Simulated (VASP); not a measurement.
A run of VASP 6.6.1 is set up as follows.

Contents of INCAR:

```
  ALGO = Normal
  EDIFF = 1E-6
  ENCUT = 500
  GGA = CA
  GGA_COMPAT = False
  ISIF = 2
  ISMEAR = 0
  LASPH = True
  LCHARG = True
  LELF = True
  LREAL = False
  LVHAR = True
  LWAVE = False
  NBANDS = 35
  NELM = 120
  PREC = Accurate
  SIGMA = 0.01
```

File KPOINTS:

```
k-points
0
Gamma
  6 6 2
```

Contents of POSCAR:

```
MoS2
1.0
    3.0597251332      0.0000000000      0.0000000000
   -1.5298625666      2.6497996940      0.0000000000
    0.0000000000      0.0000000000     12.1750400313
Mo S
2 4
Direct
    0.3333333333      0.6666666667      0.2500000000
    0.6666666667      0.3333333333      0.7500000000
    0.3333333333      0.6666666667      0.6204829849
    0.6666666667      0.3333333333      0.1204829849
    0.3333333333      0.6666666667      0.8795170151
    0.6666666667      0.3333333333      0.3795170151
```

Potentials or basis: VASP PAW LDA potentials, release 64 (Mo_sv, S).

Launch:

```console
$ cat potpaw_LDA.64/Mo_sv/POTCAR potpaw_LDA.64/S/POTCAR > POTCAR
$ mpirun -np 1 vasp_std > vasp.out
```

(1) What does it give for the band gap on the k mesh?

(2) Predict the largest force.

Results:

(1) 0.82 eV (least direct gap 2.02 eV).

(2) 0.016 eV/Å.

Caveat: the cell differs from its parent crystal (film at in-plane strain -0.02).

Timing: the LDA single point behind this (6 atoms in its input) needed 49 s (wall time) on one MPI rank of Intel Xeon 8481C. The host was shared with other jobs.
